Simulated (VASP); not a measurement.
Wanted: the native input for a VASP 6.6.1 run.

| Quantity | Value |
| --- | --- |
| Task | single point |
| Functional | PBEsol |
| Potentials or basis | VASP PAW PBE potentials, release 64 (Fe) |
| Cutoff | 600 eV |
| k mesh | 13 × 13 × 13 |
| Occupations | fermi-dirac, width 0.1 eV |
| Spin | no spin polarisation |
| Dipole correction | no |
| Further INCAR settings | ALGO = Normal; EDIFF = 1e-06; NBANDS = 15 |

The structure of Fe lies in POSCAR:

```
Fe
1.0
    0.0000000000      2.4658380575      2.4658380575
    2.4658380575      0.0000000000      2.4658380575
    2.4658380575      2.4658380575      0.0000000000
Fe
2
Direct
    0.1250000000      0.1250000000      0.1250000000
    0.8750000000      0.8750000000      0.8750000000
```

This isn't the form of Fe at room conditions, which is bcc.

The input as run:

INCAR

```
ALGO = Normal
EDIFF = 1E-6
ENCUT = 600
GGA = PS
GGA_COMPAT = F
ISIF = 2
ISMEAR = -1
LASPH = T
LCHARG = F
LREAL = F
LWAVE = F
NBANDS = 15
NELM = 120
PREC = Accurate
SIGMA = 0.1
```

KPOINTS

```
k-points
0
Gamma
  13 13 13
```

Potentials or basis: VASP PAW PBE potentials, release 64 (Fe).

Command:

```sh
$ cat potpaw_PBE.64/Fe/POTCAR > POTCAR
$ mpirun -np 1 vasp_std > vasp.out
```

Results of the run:

- Pressure: -12.3 GPa
- Band gap on the k mesh: zero (bands 8 and 9 overlap by 0.75 eV)

Caveat: the cell stands under tension; the PAW data sets were made with another functional, which shifts forces and pressure a little; the run has no spin polarisation.

Run time: 57 s on 1 thread of Intel Xeon 8481C (shared host), peak memory 0.18 GiB.
